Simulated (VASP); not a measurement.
**TiSe2: single point with PBE+D2**

Crystal: TiSe2.

```
CELL_PARAMETERS angstrom
3.53600 0.00000 0.00000
-1.76800 3.06227 0.00000
0.00000 0.00000 6.00400
ATOMIC_POSITIONS crystal
Se 0.66667 0.33333 0.74480
Se 0.33333 0.66667 0.25520
Ti 0.00000 0.00000 0.00000
```

```json
{"Program": "VASP 6.6.1", "Task": "single point", "Functional": "PBE", "Dispersion": "D2", "Potentials or basis": "VASP PAW PBE potentials, release 64 (Se, Ti_sv)", "Cutoff": "520 eV", "k mesh": "6 × 6 × 3", "Occupations": "gaussian, width 0.02 eV", "Spin": "no spin polarisation", "Further INCAR settings": "ALGO = Normal; EDIFF = 1e-07"}
```

The pressure is 0.4 GPa, the largest force is 0.096 eV/Å and the band gap on the k mesh is zero (bands 12 and 13 overlap by 0.50 eV). The dispersion energy per atom is -0.260 eV.

Forces in eV/Å, atoms in the order of the input:
```
Se   0.000  0.000 -0.096
Se   0.000  0.000  0.096
Ti   0.000  0.000  0.000
```

Stress tensor (GPa, compression positive):
```
-0.36  0.00  0.00
 0.00 -0.36  0.00
 0.00  0.00  1.88
```

Levels at points of the mesh, in eV from the Fermi level:
| k point | band 10 | band 11 | band 12 | band 13 | band 14 | band 15 |
| --- | --- | --- | --- | --- | --- | --- |
| (0.00, 0.00, 0.00) | 0.19 | 0.45 | 0.45 | 0.47 | 0.47 | 0.64 |
| (0.50, 0.00, 0.00) | -2.70 | -2.29 | -1.39 | 0.09 | 1.35 | 1.73 |

Wall time 16 s on 1 thread of AMD EPYC 9R45 (Zen 5), on a shared host, peak memory 0.15 GiB.
